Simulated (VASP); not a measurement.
# Te2W in VASP: single point with PBEsol+D4

Aim: the single point of Te2W with PBEsol+D4.

Program: VASP 6.6.1. These are calculated values, not measurements. Logs are shortened: lines on timing, memory, paths and dates and some standing lists are left out, and cuts for length are marked.

### Step 1. The cell of the first run

The cell holds a slab with vacuum, 3 atoms: a = 3.436 Å, b = 3.436 Å, c = 25.180 Å, α = 90.00°, β = 90.00°, γ = 120.00°.

### Step 2. Single point, PBEsol+D4

The input, INCAR:

```
SYSTEM = Te2W
PREC = Accurate ; ENCUT = 400
EDIFF = 1E-6 ; ISMEAR = 0
SIGMA = 0.04 ; LREAL = .False.
LASPH = .True. ; NELM = 120
ALGO = Normal ; ISIF = 2
LWAVE = .False. ; LCHARG = .False.
LDIPOL = .True. ; IDIPOL = 3
DIPOL = 0.5 0.5 0.374 ; GGA = PS
IVDW = 13 ; NBANDS = 20
GGA_COMPAT = .False. ; NELMDL = -8
```

The input, KPOINTS:

```
regular mesh
0
Gamma
  12 12 1
  0 0 0
```

The input, POSCAR:

```
Te2W
1.0
    3.4362587075      0.0000000000      0.0000000000
   -1.7181293537      2.9758873346      0.0000000000
    0.0000000000      0.0000000000     25.1800000000
Te W
2 1
Direct
    0.6666666667      0.3333333333      0.3007827630
    0.6666666667      0.3333333333      0.4464627731
    0.3333333333      0.6666666667      0.3734983059
```

Potentials or basis: VASP PAW PBE potentials, release 64 (Te, W_sv).

On the command line:

```sh
> cat potpaw_PBE.64/Te/POTCAR potpaw_PBE.64/W_sv/POTCAR > POTCAR
> mpirun -np 1 vasp_std > vasp.out
```

OUTCAR:

```text
SYSTEM = Te2W
   PREC = Accurate
   ENCUT = 400
   EDIFF = 1E-6
   ISMEAR = 0
   LREAL = .False.
   LASPH = .True.
   NELM = 120
   ISIF = 2
   GGA = PS
   IVDW = 13
   NELMDL = -8

 ion  position               nearest neighbor table
   1  0.667  0.333  0.301-   3 2.70   3 2.70   3 2.70   2 3.67
   2  0.667  0.333  0.446-   3 2.70   3 2.70   3 2.70   1 3.67
   3  0.333  0.667  0.373-   1 2.70   1 2.70   1 2.70   2 2.70   2 2.70   2 2.70

  LATTYP: Found a hexagonal cell.
 ALAT       =     3.4362587075
 C/A-ratio  =     7.3277369789

  Lattice vectors:

 A1 = (   3.4362587075,   0.0000000000,   0.0000000000)
 A2 = (  -1.7181293537,   2.9758873346,   0.0000000000)
 A3 = (   0.0000000000,   0.0000000000,  25.1800000000)

Analysis of symmetry for initial positions (statically):
=====================================================================
 Subroutine PRICEL returns:
 Original cell was already a primitive cell.

 Routine SETGRP: Setting up the symmetry group for a
 hexagonal supercell.

 Subroutine GETGRP returns: Found  6 space group operations
 (whereof  6 operations were pure point group operations)
 out of a pool of 24 trial point group operations.

The static configuration has the point symmetry C_3v.

Analysis of symmetry for dynamics (positions and initial velocities):
=====================================================================
 Subroutine PRICEL returns:
 Original cell was already a primitive cell.

 Routine SETGRP: Setting up the symmetry group for a
 hexagonal supercell.

 Subroutine GETGRP returns: Found  6 space group operations
 (whereof  6 operations were pure point group operations)
 out of a pool of 24 trial point group operations.

The dynamic configuration has the point symmetry C_3v.

 Subroutine INISYM returns: Found  6 space group operations
 (whereof  6 operations are pure point group operations),
 and found     1 'primitive' translations

----------------------------------------------------------------------------------------

                                     Primitive cell

  volume of cell :     257.4886

  direct lattice vectors                    reciprocal lattice vectors
     3.436258707  0.000000000  0.000000000     0.291014177  0.168017113  0.000000000
    -1.718129354  2.975887335  0.000000000     0.000000000  0.336034227  0.000000000
     0.000000000  0.000000000 25.180000000     0.000000000  0.000000000  0.039714059

  length of vectors
     3.436258707  3.436258707 25.180000000     0.336034227  0.336034227  0.039714059

  position of ions in fractional coordinates (direct lattice)
     0.666666667  0.333333333  0.300782763
     0.666666667  0.333333333  0.446462773
     0.333333333  0.666666667  0.373498306

  ion indices of the primitive-cell ions
   primitive index   ion index
                 1           1
                 2           2
                 3           3

----------------------------------------------------------------------------------------

 KPOINTS: regular mesh

Automatic generation of k-mesh.
 Grid dimensions read from file:
 generate k-points for:   12   12    1

 Generating k-lattice:

  Cartesian coordinates                     Fractional coordinates (reciprocal lattice)
     0.024251181  0.014001426  0.000000000     0.083333333 -0.000000000  0.000000000
     0.000000000  0.028002852  0.000000000     0.000000000  0.083333333  0.000000000
     0.000000000  0.000000000  0.039714059     0.000000000  0.000000000  1.000000000

  Length of vectors
     0.028002852  0.028002852  0.039714059

  Shift w.r.t. Gamma in fractional coordinates (k-lattice)
     0.000000000  0.000000000  0.000000000

 Subroutine IBZKPT returns following result:
 ===========================================

 Found     19 irreducible k-points:

 Following reciprocal coordinates:
            Coordinates               Weight
  0.000000  0.000000  0.000000      1.000000
  0.083333  0.000000  0.000000      6.000000
  0.166667 -0.000000  0.000000      6.000000
  0.250000  0.000000  0.000000      6.000000
  0.333333  0.000000  0.000000      6.000000
  0.416667 -0.000000  0.000000      6.000000
[... 11 lines left out ...]
  0.333333  0.250000  0.000000     12.000000
  0.333333  0.333333  0.000000      2.000000
   k-points           NKPTS =     19   k-points in BZ     NKDIM =     19   number of bands    NBANDS=     20
   number of dos      NEDOS =    301   number of ions     NIONS =      3
   total plane-waves  NPLWV =  96768
   dimension x,y,z NGX =    24 NGY =   24 NGZ =  168
   dimension x,y,z NGXF=    48 NGYF=   48 NGZF=  336
   ions per type =               2   1
   NGX,Y,Z   is equivalent  to a cutoff of  11.61, 11.61, 11.09 a.u.
   NGXF,Y,Z  is equivalent  to a cutoff of  23.22, 23.22, 22.18 a.u.
 SYSTEM =  Te2W
   PREC   = accura    normal or accurate (medium, high low for compatibility)
   ISTART =      0    job   : 0-new  1-cont  2-samecut
   ICHARG =      2    charge: 1-file 2-atom 10-const
   ISPIN  =      1    spin polarized calculation?
   LNONCOLLINEAR =      F non collinear calculations
   LSORBIT =      F    spin-orbit coupling
   LASPH  =      T    aspherical Exc in radial PAW
   ENCUT  =  400.0 eV  29.40 Ry    5.42 a.u.   5.60  5.60 41.06*2*pi/ulx,y,z
   NELM   =    120;   NELMIN=  2; NELMDL= -8     # of ELM steps
   EDIFF  = 0.1E-05   stopping-criterion for ELM
   LREAL  =      F    real-space projection
   EDIFFG = 0.1E-04   stopping-criterion for IOM
   NSW    =      0    number of steps for IOM
   IBRION =     -1    ionic relax: 0-MD 1-quasi-New 2-CG
   NFREE  =      0    steps in history (QN), initial steepest desc. (CG)
   ISIF   =      2    stress and relaxation
   ISYM   =      2    0-nonsym 1-usesym 2-fastsym
   POTIM  = 0.5000    time-step for ionic-motion
   TEBEG  =    0.0;   TEEND  =   0.0 temperature during run
   PSTRESS=    0.0 pullay stress
   NELECT =      26.0000    total number of electrons
   NUPDOWN=      -1.0000    fix difference up-down
   EMIN   =  10.00;   EMAX   =-10.00  energy-range for DOS
   EFERMI =   0.00;   METHOD = LEGACY
   ISMEAR =     0;   SIGMA  =   0.04  broadening in eV -4-tet -1-fermi 0-gaus
   EFERMI_NEDOS =   21; number of points for ismear=-14 and -15
   IALGO  =     38    algorithm
   IMIX   =      4    mixing-type and parameters
     AMIX     =   0.40;   BMIX     =  1.00
     AMIX_MAG =   1.60;   BMIX_MAG =  1.00
  volume/ion in A,a.u.               =      85.83       579.21
  Fermi-wavevector in a.u.,A,eV,Ry     =   0.762336  1.440607  7.907116  0.581157
  Thomas-Fermi vector in A             =   1.861775
   LORBIT       =      0    0 simple, 1 ext, 2 COOP (PROOUT), +10 PAW based schemes
   GGA     = PS    functional components
   LHFCALC =     F    Hartree Fock is set to
   AEXX    =    0.0000 exact exchange contribution
   IVDW    =    13    specifies the selected vdW correction
   LEPSILON=     F    determine dielectric tensor
   LRPA    =     F    only Hartree local field effects (RPA)
 non-spin polarized calculation
 Gauss-broadening in eV      SIGMA  =   0.04
  energy-cutoff  :      400.00
  volume of cell :      257.49
 maximum number of plane-waves:      4751
 NGX is ok and might be reduce to    24
   NGX = 11   NGY = 11   NGZ = 83

 number of electron      26.0000007 magnetization

 dipolmoment           0.000000      0.000000     -0.000441 electrons x Angstroem

 Free energy of the ion-electron system (eV)
  ---------------------------------------------------
  ext. energy  EPLUGINS =         0.00000000
  ---------------------------------------------------
  free energy    TOTEN  =       -21.01294991 eV

  energy without entropy =      -21.01294991  energy(sigma->0) =      -21.01294991

 E-fermi :  -0.8552     XC(G=0):  -3.4708

 val. band max:       -1.0670816276   @ k =   0.3333   0.3333   0.0000
 cond. band min:       0.2246529173   @ k =   0.1667   0.1667   0.0000
 fundamental gap:      1.2917345449
 Fermi energy:        -0.8551946880

 k-point     1 :       0.0000    0.0000    0.0000
  band No.  band energies     occupation
      1     -74.8356      2.00000
      2     -39.1198      2.00000
      3     -38.9878      2.00000
      4     -38.9878      2.00000
      5     -14.4731      2.00000
      6     -13.3035      2.00000
[... 12 lines left out ...]
     19       3.2613      0.00000
     20       3.7693      0.00000

 k-point     2 :       0.0833    0.0000    0.0000
  band No.  band energies     occupation
      1     -74.8352      2.00000
      2     -39.1179      2.00000
      3     -38.9976      2.00000
      4     -38.9901      2.00000
      5     -14.3595      2.00000
      6     -13.2273      2.00000
[... 12 lines left out ...]
     19       3.3906      0.00000
     20       3.9056      0.00000

 k-point     3 :       0.1667   -0.0000    0.0000
  band No.  band energies     occupation
      1     -74.8342      2.00000
      2     -39.1125      2.00000
      3     -39.0241      2.00000
      4     -38.9964      2.00000
      5     -14.0277      2.00000
      6     -13.0051      2.00000
[... 12 lines left out ...]
     19       3.7598      0.00000
     20       4.2486      0.00000

 k-point     4 :       0.2500    0.0000    0.0000
  band No.  band energies     occupation
      1     -74.8329      2.00000
      2     -39.1051      2.00000
      3     -39.0601      2.00000
      4     -39.0050      2.00000
      5     -13.5080      2.00000
      6     -12.6600      2.00000
[... 314 lines left out ...]
 k-point    18 :       0.3333    0.2500    0.0000
  band No.  band energies     occupation
      1     -74.8297      2.00000
      2     -39.1066      2.00000
      3     -39.0876      2.00000
      4     -39.0634      2.00000
      5     -11.6985      2.00000
      6     -11.5118      2.00000
[... 12 lines left out ...]
     19       4.7140      0.00000
     20       5.9496      0.00000

 k-point    19 :       0.3333    0.3333    0.0000
  band No.  band energies     occupation
      1     -74.8295      2.00000
      2     -39.0954      2.00000
      3     -39.0867      2.00000
      4     -39.0806      2.00000
      5     -11.5620      2.00000
      6     -11.4249      2.00000
[... 12 lines left out ...]
     19       4.1301      0.00000
     20       5.9952      0.00000

------------------------ aborting loop because EDIFF is reached ----------------------------------------

 vacuum level on the upper side and lower side of the slab       (xc-potential included)        -0.011        -0.004

  DFT-D4 for vdW energy calculation

  Edisp (eV):   -0.70569

  FORCE on cell =-STRESS in cart. coord.  units (eV):
  Direction    XX          YY          ZZ          XY          YZ          ZX
  --------------------------------------------------------------------------------------
  -------------------------------------------------------------------------------------
  Total       0.66221     0.66221    -0.02586     0.00000    -0.00000     0.00000
  in kB       4.12050     4.12050    -0.16089     0.00000    -0.00000     0.00000
  external pressure =        2.69 kB  Pullay stress =        0.00 kB

 VOLUME and BASIS-vectors are now :
 -----------------------------------------------------------------------------
  energy-cutoff  :      400.00
  volume of cell :      257.49
      direct lattice vectors                 reciprocal lattice vectors
     3.436258707  0.000000000  0.000000000     0.291014177  0.168017113  0.000000000
    -1.718129354  2.975887335  0.000000000     0.000000000  0.336034227  0.000000000
     0.000000000  0.000000000 25.180000000     0.000000000  0.000000000  0.039714059

 POSITION                                       TOTAL-FORCE (eV/Angst)
 -----------------------------------------------------------------------------------
      1.71813      0.99196      7.57371        -0.000000      0.000000     -0.034646
      1.71813      0.99196     11.24193         0.000000      0.000000     -0.042939
     -0.00000      1.98392      9.40469         0.000000     -0.000000      0.077585
 -----------------------------------------------------------------------------------
    total drift:                                0.000000     -0.000000     -0.000043

  FREE ENERGIE OF THE ION-ELECTRON SYSTEM (eV)
  ---------------------------------------------------
  free  energy   TOTEN  =       -21.7186433377 eV

  energy  without entropy=      -21.7186433377  energy(sigma->0) =      -21.71864334

 vacuum level on the upper side and lower side of the slab         3.626         3.634
```

Wall time 2 min (1 thread of Intel Xeon 8481C, shared host); peak memory 0.32 GiB.

What came out:

```
Free energy                : -21.7186 eV
Largest force              : 0.078 eV/Å
Band gap on the k mesh     : 1.29 eV (least direct gap 1.42 eV)
Dispersion energy per atom : -0.235 eV
```

Forces in eV/Å, atoms in the order of the input:
```
Te   0.000  0.000 -0.035
Te   0.000  0.000 -0.043
W    0.000  0.000  0.078
```

Caveat: the PAW data sets were made with another functional, which shifts forces and pressure a little; spin-orbit coupling is left out, which moves the levels of the heavy elements.
